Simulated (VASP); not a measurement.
# NaTaAs3: single point with PBE

NaTaAs3:

```
Ta Na As
1.0
     4.73978    0.00000    0.00000
     0.00000    4.73978    0.00000
     0.00000    0.00000    4.73978
Ta Na As
1 1 3
Direct
  0.50000 0.50000 0.50000
  0.00000 0.00000 0.00000
  0.50000 0.50000 0.00000
  0.00000 0.50000 0.50000
  0.50000 0.00000 0.50000
```

```
Program                : VASP 6.6.1
Task                   : single point
Functional             : PBE
Potentials or basis    : VASP PAW PBE potentials, release 64 (Ta_pv, Na_pv, As)
Cutoff                 : 500 eV
k mesh                 : 7 × 7 × 7
Occupations            : fermi-dirac, width 0.1 eV
Spin                   : no spin polarisation
Dipole correction      : no
Further INCAR settings : ALGO = Normal; EDIFF = 1e-06; NBANDS = 24
```

```json
{"Pressure": "18.5 GPa", "Band gap on the k mesh": "zero (an odd number of electrons rules out a gap without spin polarisation)"}
```

Levels at points of the mesh, in eV from the Fermi level:
```tsv
k point	band 14	band 15	band 16	band 17	band 18	band 19	band 20	band 21
(0.00, 0.00, 0.00)	-0.59	-0.59	-0.18	-0.18	-0.18	1.48	1.48	1.48
```

It took 32 s on 1 thread of Intel Xeon 8481C, with other jobs on the host, peak memory 0.23 GiB.

Caveat: the cell stands under pressure; spin-orbit coupling is left out, which moves the levels of the heavy elements; an odd number of electrons without spin polarisation forces a metal; a magnetic or distorted state may lie lower.
